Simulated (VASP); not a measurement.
# TiCo3 (P1) in VASP: single point with r2SCAN

Aim: the single point of TiCo3 with r2SCAN.

All numbers are computed with VASP 6.6.1; they aren't measurements. Logs are shortened: lines on timing, memory, paths and dates and some standing lists are left out, and cuts for length are marked.

### 1 The cell of the first run

The typed cell holds 4 atoms: a = 3.660 Å, b = 3.646 Å, c = 3.600 Å, α = 90.08°, β = 90.17°, γ = 87.63°.

### 2 Single point, r2SCAN, collinear spin, ferrimagnetic start

POSCAR reads:

```
TiCo3
1.0
    3.6591064345      0.0754268660     -0.0052925882
    0.0754268660      3.6456468905     -0.0024109302
   -0.0052925882     -0.0024109302      3.5996722567
Ti Co
1 3
Direct
    0.0075993681     -0.0237615617     -0.0192210298
    0.0298564329      0.4917147949      0.5033253057
    0.4901663622      0.0268329772      0.5525157989
    0.4890078737      0.5601020124      0.0495260390
```

INCAR.step1 reads:

```
SYSTEM = TiCo3
  ALGO = Normal
  EDIFF = 1E-5
  ENCUT = 760
  GGA = PE
  GGA_COMPAT = .FALSE.
  ISMEAR = 0
  ISPIN = 2
  LASPH = .TRUE.
  LCHARG = .FALSE.
  LMAXMIX = 4
  LREAL = .FALSE.
  LWAVE = .TRUE.
  MAGMOM = -0.63 1.55 1.46 1.47
  NBANDS = 44
  NELM = 200
  PREC = Accurate
  SIGMA = 0.1
```

INCAR.step2 reads:

```
SYSTEM = TiCo3
  ALGO = Normal
  EDIFF = 1E-6
  ENCUT = 760
  GGA_COMPAT = .FALSE.
  ISIF = 2
  ISMEAR = 0
  ISPIN = 2
  ISTART = 1
  LASPH = .TRUE.
  LCHARG = .TRUE.
  LELF = .TRUE.
  LMAXMIX = 4
  LMIXTAU = .TRUE.
  LORBIT = 11
  LREAL = .FALSE.
  LVHAR = .TRUE.
  LWAVE = .FALSE.
  MAGMOM = -0.63 1.55 1.46 1.47
  METAGGA = R2SCAN
  NBANDS = 44
  NELM = 200
  PREC = Accurate
  SIGMA = 0.1
```

KPOINTS reads:

```
k-points
0
G
  2 2 2
  0 0 0
```

Potentials or basis: VASP PAW PBE potentials, release 64 (Ti_sv, Co_sv).

The run is started by

```bash
$ cat potpaw_PBE.64/Ti_sv/POTCAR potpaw_PBE.64/Co_sv/POTCAR > POTCAR
$ cp INCAR.step1 INCAR
$ mpirun -np 1 vasp_std > vasp.out
$ cp INCAR.step2 INCAR
$ mpirun -np 1 vasp_std > vasp.out
```

OUTCAR:

```text
SYSTEM = TiCo3
   EDIFF = 1E-6
   ENCUT = 760
   ISIF = 2
   ISMEAR = 0
   ISPIN = 2
   ISTART = 1
   LASPH = .TRUE.
   LORBIT = 11
   LREAL = .FALSE.
   METAGGA = R2SCAN
   NELM = 200
   PREC = Accurate

 ion  position               nearest neighbor table
   1  0.008  0.976  0.981-   4 2.29   3 2.36   3 2.44   2 2.46   4 2.49   2 2.55   2 2.58   2 2.66
                             3 2.72
   2  0.030  0.492  0.503-   3 2.35   4 2.37   1 2.46   1 2.55   1 2.58   1 2.66
   3  0.490  0.027  0.553-   2 2.35   1 2.36   1 2.44   4 2.47   4 2.48   1 2.72
   4  0.489  0.560  0.050-   1 2.29   2 2.37   3 2.47   3 2.48   1 2.49

  LATTYP: Found a triclinic cell.
 ALAT       =     3.6598875833
 B/A-ratio  =     1.3821683243
 C/A-ratio  =     0.9835485033
 COS(alpha) =     0.0011385645
 COS(beta)  =     0.0029298896
 COS(gamma) =     0.6937400365

  Lattice vectors:

 A1 = (   3.6591064345,   0.0754268660,  -0.0052925882)
 A2 = (   3.5836795685,  -3.5702200245,  -0.0028816580)
 A3 = (   0.0052925882,   0.0024109302,  -3.5996722567)

Analysis of symmetry for initial positions (statically):
=====================================================================
 Subroutine PRICEL returns:
 Original cell was already a primitive cell.

 Routine SETGRP: Setting up the symmetry group for a
 triclinic supercell.

 Subroutine GETGRP returns: Found  1 space group operations
 (whereof  1 operations were pure point group operations)
 out of a pool of  2 trial point group operations.

The static configuration has the point symmetry C_1 .

Analysis of symmetry for dynamics (positions and initial velocities):
=====================================================================
 Subroutine PRICEL returns:
 Original cell was already a primitive cell.

 Routine SETGRP: Setting up the symmetry group for a
 triclinic supercell.

 Subroutine GETGRP returns: Found  1 space group operations
 (whereof  1 operations were pure point group operations)
 out of a pool of  2 trial point group operations.

The dynamic configuration has the point symmetry C_1 .

Analysis of structural, dynamic, and magnetic symmetry:
=====================================================================
 Subroutine PRICEL returns:
 Original cell was already a primitive cell.

 Routine SETGRP: Setting up the symmetry group for a
 triclinic supercell.

 Subroutine GETGRP returns: Found  1 space group operations
 (whereof  1 operations were pure point group operations)
 out of a pool of  2 trial point group operations.

The overall configuration has the point symmetry C_1 .

 Subroutine INISYM returns: Found  1 space group operations
 (whereof  1 operations are pure point group operations),
 and found     1 'primitive' translations

----------------------------------------------------------------------------------------

                                     Primitive cell

  volume of cell :      47.9983

  direct lattice vectors                    reciprocal lattice vectors
     3.659106434  0.075426866 -0.005292588     0.273407940 -0.005656429  0.000398202
     0.075426866  3.645646891 -0.002410930    -0.005656429  0.274416887  0.000175478
    -0.005292588 -0.002410930  3.599672257     0.000398202  0.000175478  0.277803772

  length of vectors
     3.659887583  3.646427879  3.599676955     0.273466736  0.274475233  0.277804113

  position of ions in fractional coordinates (direct lattice)
     0.007599368  0.976238438  0.980778970
     0.029856433  0.491714795  0.503325306
     0.490166362  0.026832977  0.552515799
     0.489007874  0.560102012  0.049526039

  ion indices of the primitive-cell ions
   primitive index   ion index
                 1           1
                 2           2
                 3           3
                 4           4

----------------------------------------------------------------------------------------

 KPOINTS: k-points

Automatic generation of k-mesh.
 Grid dimensions read from file:
 generate k-points for:    2    2    2

 Generating k-lattice:

  Cartesian coordinates                     Fractional coordinates (reciprocal lattice)
     0.136703970 -0.002828215  0.000199101     0.500000000  0.000000000  0.000000000
    -0.002828215  0.137208443  0.000087739    -0.000000000  0.500000000  0.000000000
     0.000199101  0.000087739  0.138901886     0.000000000  0.000000000  0.500000000

  Length of vectors
     0.136733368  0.137237617  0.138902056

  Shift w.r.t. Gamma in fractional coordinates (k-lattice)
     0.000000000  0.000000000  0.000000000

 Subroutine IBZKPT returns following result:
 ===========================================

 Found      8 irreducible k-points:

 Following reciprocal coordinates:
            Coordinates               Weight
  0.000000  0.000000  0.000000      1.000000
  0.500000  0.000000  0.000000      1.000000
  0.000000  0.500000  0.000000      1.000000
  0.500000  0.500000  0.000000      1.000000
 -0.000000  0.000000  0.500000      1.000000
  0.500000  0.000000  0.500000      1.000000
  0.000000  0.500000  0.500000      1.000000
  0.500000  0.500000  0.500000      1.000000
   k-points           NKPTS =      8   k-points in BZ     NKDIM =      8   number of bands    NBANDS=     44
   number of dos      NEDOS =    301   number of ions     NIONS =      4
   total plane-waves  NPLWV =  41472
   dimension x,y,z NGX =    36 NGY =   36 NGZ =   32
   dimension x,y,z NGXF=    72 NGYF=   72 NGZF=   64
   ions per type =               1   3
   NGX,Y,Z   is equivalent  to a cutoff of  16.35, 16.41, 14.78 a.u.
   NGXF,Y,Z  is equivalent  to a cutoff of  32.71, 32.83, 29.56 a.u.
 SYSTEM =  TiCo3
   PREC   = accura    normal or accurate (medium, high low for compatibility)
   ISTART =      1    job   : 0-new  1-cont  2-samecut
   ICHARG =      0    charge: 1-file 2-atom 10-const
   ISPIN  =      2    spin polarized calculation?
   LNONCOLLINEAR =      F non collinear calculations
   LSORBIT =      F    spin-orbit coupling
   LASPH  =      T    aspherical Exc in radial PAW
   ENCUT  =  760.0 eV  55.86 Ry    7.47 a.u.   8.23  8.20  8.09*2*pi/ulx,y,z
   NELM   =    200;   NELMIN=  2; NELMDL=  0     # of ELM steps
   EDIFF  = 0.1E-05   stopping-criterion for ELM
   LREAL  =      F    real-space projection
   EDIFFG = 0.1E-04   stopping-criterion for IOM
   NSW    =      0    number of steps for IOM
   IBRION =     -1    ionic relax: 0-MD 1-quasi-New 2-CG
   NFREE  =      0    steps in history (QN), initial steepest desc. (CG)
   ISIF   =      2    stress and relaxation
   ISYM   =      2    0-nonsym 1-usesym 2-fastsym
   POTIM  = 0.5000    time-step for ionic-motion
   TEBEG  =    0.0;   TEEND  =   0.0 temperature during run
   PSTRESS=    0.0 pullay stress
   NELECT =      63.0000    total number of electrons
   NUPDOWN=      -1.0000    fix difference up-down
   EMIN   =  10.00;   EMAX   =-10.00  energy-range for DOS
   EFERMI =   0.00;   METHOD = LEGACY
   ISMEAR =     0;   SIGMA  =   0.10  broadening in eV -4-tet -1-fermi 0-gaus
   EFERMI_NEDOS =   21; number of points for ismear=-14 and -15
   IALGO  =     38    algorithm
   IMIX   =      4    mixing-type and parameters
     AMIX     =   0.40;   BMIX     =  1.00
     AMIX_MAG =   1.60;   BMIX_MAG =  1.00
  volume/ion in A,a.u.               =      12.00        80.98
  Fermi-wavevector in a.u.,A,eV,Ry     =   1.792447  3.387233 43.713687  3.212865
  Thomas-Fermi vector in A             =   2.854809
   LORBIT       =     11    0 simple, 1 ext, 2 COOP (PROOUT), +10 PAW based schemes
   METAGGA = R2SCAN    functional components
   LHFCALC =     F    Hartree Fock is set to
   AEXX    =    0.0000 exact exchange contribution
   IVDW    =     0    specifies the selected vdW correction
   LEPSILON=     F    determine dielectric tensor
   LRPA    =     F    only Hartree local field effects (RPA)
 spin polarized calculation
 Gauss-broadening in eV      SIGMA  =   0.10
  energy-cutoff  :      760.00
  volume of cell :       48.00
 maximum number of plane-waves:      2312
 NGX is ok and might be reduce to    36
   NGX = 17   NGY = 17   NGZ = 17

 number of electron      63.0000003 magnetization       2.5016925

 Free energy of the ion-electron system (eV)
  ---------------------------------------------------
  ext. energy  EPLUGINS =         0.00000000
  ---------------------------------------------------
  free energy    TOTEN  =       -52.80578153 eV

  energy without entropy =      -52.79810428  energy(sigma->0) =      -52.80194291

 E-fermi :  11.1586     XC(G=0): -14.4318

 val. band max:       11.0676758945   @ k =   0.0000   0.5000   0.5000
 cond. band min:      11.2207160221   @ k =   0.0000   0.0000   0.0000
 fundamental gap:      0.1530401276
 Fermi energy:        11.1586041873

 spin component 1

 k-point     1 :       0.0000    0.0000    0.0000
  band No.  band energies     occupation
      1     -88.3877      1.00000
      2     -88.2206      1.00000
      3     -88.1947      1.00000
      4     -50.3446      1.00000
      5     -50.3120      1.00000
      6     -50.2762      1.00000
[... 357 lines left out ...]
     42      18.6779      0.00000
     43      18.9393      0.00000
 Fermi energy:        11.1586041873

 spin component 2

 k-point     1 :       0.0000    0.0000    0.0000
  band No.  band energies     occupation
      1     -86.2588      1.00000
      2     -86.2149      1.00000
      3     -86.1799      1.00000
      4     -48.5404      1.00000
      5     -48.2845      1.00000
      6     -48.2421      1.00000
[... 357 lines left out ...]
     42      18.7964      0.00000
     43      19.1074      0.00000
 [bands above 43 left out]

------------------------ aborting loop because EDIFF is reached ----------------------------------------

  FORCE on cell =-STRESS in cart. coord.  units (eV):
  Direction    XX          YY          ZZ          XY          YZ          ZX
  --------------------------------------------------------------------------------------
  -------------------------------------------------------------------------------------
  Total       -0.9594759     -0.9365752     -0.1915020     -0.8132368     -0.6419554     -0.1433038
  in kB      -32.0271573    -31.2627367     -6.3923070    -27.1457183    -21.4283716     -4.7834581
  external PRESSURE =     -23.2274003 kB  Pullay stress =       0.0000000 kB

 VOLUME and BASIS-vectors are now :
 -----------------------------------------------------------------------------
  energy-cutoff  :      760.00
  volume of cell :       48.00
      direct lattice vectors                 reciprocal lattice vectors
     3.659106434  0.075426866 -0.005292588     0.273407940 -0.005656429  0.000398202
     0.075426866  3.645646891 -0.002410930    -0.005656429  0.274416887  0.000175478
    -0.005292588 -0.002410930  3.599672257     0.000398202  0.000175478  0.277803772

 POSITION                                       TOTAL-FORCE (eV/Angst)
 -----------------------------------------------------------------------------------
      0.09625      3.55723      3.52809        -0.683067      1.147602      1.134707
      0.14367      1.79366      1.81046        -0.863367      0.519419      0.433412
      1.79267      0.13346      1.98622         0.710157     -0.264281     -0.995025
      1.83132      2.07870      0.17434         0.836277     -1.402740     -0.573094
 -----------------------------------------------------------------------------------
    total drift:                               -0.024434     -0.017171      0.042426

  FREE ENERGIE OF THE ION-ELECTRON SYSTEM (eV)
  ---------------------------------------------------
  free  energy   TOTEN  =       -52.8057815286 eV

  energy  without entropy=      -52.7981042834  energy(sigma->0) =      -52.80194291

 total charge

# of ion       s       p       d       tot
------------------------------------------
    1        2.261   6.193   1.922  10.376
    2        2.257   6.115   6.754  15.126
    3        2.257   6.113   6.773  15.143
    4        2.257   6.112   6.779  15.147
--------------------------------------------------
tot          9.032  24.533  22.227  55.792

 magnetization (x)

# of ion       s       p       d       tot
------------------------------------------
    1       -0.021  -0.072  -0.620  -0.714
    2       -0.005  -0.023   1.383   1.355
    3       -0.007  -0.024   1.258   1.228
    4       -0.007  -0.021   1.247   1.220
--------------------------------------------------
tot         -0.040  -0.140   3.268   3.089
```

It took 6.7 min on 1 thread of Intel Xeon Platinum 8259CL at 2.50GHz (Skylake/Cascade Lake), shared host; peak memory 0.27 GiB.

Results:

```yaml
Free_energy: -52.8058 eV
Pressure: -2.3 GPa
Largest_force: 1.752 eV/Å
Net_moment: 2.50 μB per cell
Site_moments: Ti -0.71; Co +1.35, +1.23, +1.22 μB
Valence_electrons_inside_the_program's_atomic_spheres: Ti 10.38; Co 15.13, 15.14, 15.15
```

Forces in eV/Å, atoms in the order of the input:
```
Ti  -0.683  1.148  1.135
Co  -0.863  0.519  0.433
Co   0.710 -0.264 -0.995
Co   0.836 -1.403 -0.573
```

Stress tensor (GPa, compression positive):
```
-3.20 -2.71 -0.48
-2.71 -3.13 -2.14
-0.48 -2.14 -0.64
```

Levels at points of the mesh, in eV from the Fermi level:
Spin up:
```csv
k point,band 31,band 32,band 33,band 34,band 35,band 36
"(0.00, 0.00, 0.00)",-0.80,-0.67,1.41,1.58,2.71,3.12
"(0.50, 0.00, 0.00)",-1.51,-1.14,-0.71,1.18,1.37,1.45
"(0.00, 0.50, 0.00)",-1.58,-1.22,-0.92,1.06,1.14,1.43
"(0.50, 0.50, 0.00)",-1.80,-1.57,-1.23,0.58,1.15,1.60
"(0.00, 0.00, 0.50)",-1.52,-1.23,-0.89,0.83,1.09,1.35
"(0.50, 0.00, 0.50)",-1.90,-1.68,-1.15,0.85,0.95,1.64
"(0.00, 0.50, 0.50)",-1.68,-1.47,-1.16,0.97,1.04,1.65
"(0.50, 0.50, 0.50)",-0.91,-0.48,0.17,0.55,0.74,1.43
```
Spin down:
```tsv
k point	band 27	band 28	band 29	band 30	band 31	band 32	band 33	band 34
(0.00, 0.00, 0.00)	0.06	0.35	0.77	1.37	1.47	1.52	1.58	2.01
(0.50, 0.00, 0.00)	-1.23	-0.53	-0.37	-0.10	0.30	0.57	1.19	1.48
(0.00, 0.50, 0.00)	-0.96	-0.72	-0.37	-0.17	0.21	0.47	0.87	1.11
(0.50, 0.50, 0.00)	-1.51	-1.17	-0.75	-0.35	-0.33	-0.20	0.51	1.49
(0.00, 0.00, 0.50)	-0.77	-0.70	-0.45	-0.19	0.27	0.48	0.81	1.06
(0.50, 0.00, 0.50)	-1.40	-1.34	-0.73	-0.36	-0.29	-0.13	0.37	1.54
(0.00, 0.50, 0.50)	-1.50	-0.76	-0.56	-0.43	-0.09	0.12	0.70	1.71
(0.50, 0.50, 0.50)	-0.81	-0.69	-0.47	-0.43	-0.16	0.24	1.19	1.23
```

Caveat: the k points lie up to 0.87 Å⁻¹ apart, too coarse for converged energies, forces and pressures; the PAW data sets were made with another functional, which shifts forces and pressure a little.
